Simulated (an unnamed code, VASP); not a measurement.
# CaO: VASP beside the unnamed code

```
Ca O
1.0
     3.33621    0.00000    0.00000
    -1.66811    2.88925    0.00000
     0.00000    0.00000    5.84054
Ca O
2 2
Direct
  0.00000 0.00000 0.00000
  0.33333 0.66667 0.50000
  0.66667 0.33333 0.25000
  0.66667 0.33333 0.75000
```

Alike in both runs: functional PBE; k mesh 9 × 9 × 6; occupations gaussian, width 0.02 eV; no spin polarisation.

The unnamed code relaxed the structure, and its values are those at the end. VASP's run is a single point on that final structure, the one shown.

|  | VASP | unnamed code |
| --- | --- | --- |
| version | VASP 6.6.1 | unnamed code |
| potentials or method | VASP PAW PBE potentials, release 64 (Ca_sv, O) | scalar-relativistic, plane waves, PAW |
| plane-wave cutoff (eV) | 520 | 420 |
| valence electrons in the cell | 32 | 32 |

VASP gave:

| Item | Value |
| --- | --- |
| gap on the k mesh at the Fermi level (eV) | 3.22 |
| least direct gap on the mesh (eV) | 3.50 |
| pressure (GPa) | 0.5 |

**Question.** What did the unnamed code give for the same quantities?

**Answer.** gap on the k mesh at the Fermi level (eV): 3.23; least direct gap on the mesh (eV): 3.51; pressure (GPa): 0.0.

Cost of the runs:

|  | VASP | unnamed code |
| --- | --- | --- |
| wall time | not given | 22 s |
| run on | 1 core | 1 thread |
| processor | Intel Xeon 6975P-C (Granite Rapids) | Arm Neoverse V1 |
| launch command | `mpirun -np 1 vasp_std > vasp.out` | `dft run input.yaml --threads 1 --pin off --max-ram 2560MiB --backend cpu --events-out ev --progress --plain --runs-dir out` |

Each time is that of a single run on a host shared with other jobs, which can slow it. The unnamed code's time covers its whole relaxation, of 7 steps. The unnamed code was a development build.
